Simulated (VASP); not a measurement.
Crystal: Sr.

```
Sr
1.0
     0.00000    3.04235    3.04235
     3.04235    0.00000    3.04235
     3.04235    3.04235    0.00000
Sr
1
Direct
  0.00000 0.00000 0.00000
```

* Program: VASP 6.6.1
* Task: relaxation of cell and atoms
* Functional: PBEsol
* Potentials or basis: VASP PAW PBE potentials, release 64 (Sr_sv)
* Cutoff: 500 eV
* k mesh: 6 × 6 × 6
* Occupations: methfessel-paxton, width 0.05 eV
* Spin: no spin polarisation

At the start: pressure -0.9 GPa; volume 56.32 Å³/atom.

How do energy, volume and symmetry change on relaxing?

Over 3 steps the energy falls by 11.4 meV/atom and the volume is 52.43 Å³/atom (-6.9 %); space group Fm-3m (No. 225, to 0.1 Å) before and after.

The path:
```tsv
step	energy change (eV)	largest force (eV/Å)	pressure (GPa)	volume (Å³)
1	0.0000	0.0000	-0.85	56.32
2	-0.0094	0.0000	-0.38	53.91
3	-0.0114	0.0000	-0.04	52.43
```

Final structure:
```yaml
crystal:
  lattice:
    - [0.00000, 2.97062, 2.97062]
    - [2.97062, 0.00000, 2.97062]
    - [2.97062, 2.97062, 0.00000]
  atoms:
    - { symbol: Sr, position: [0.00000, 0.00000, 0.00000] }
```

Caveat: the PAW data sets were made with another functional, which shifts forces and pressure a little.

Timing: the PBEsol cell relaxation behind this needed 18 s of wall time on one MPI rank of Intel Xeon (Emerald Rapids). Command: `mpirun -np 1 vasp_std > vasp.out`. The host was shared with other jobs.
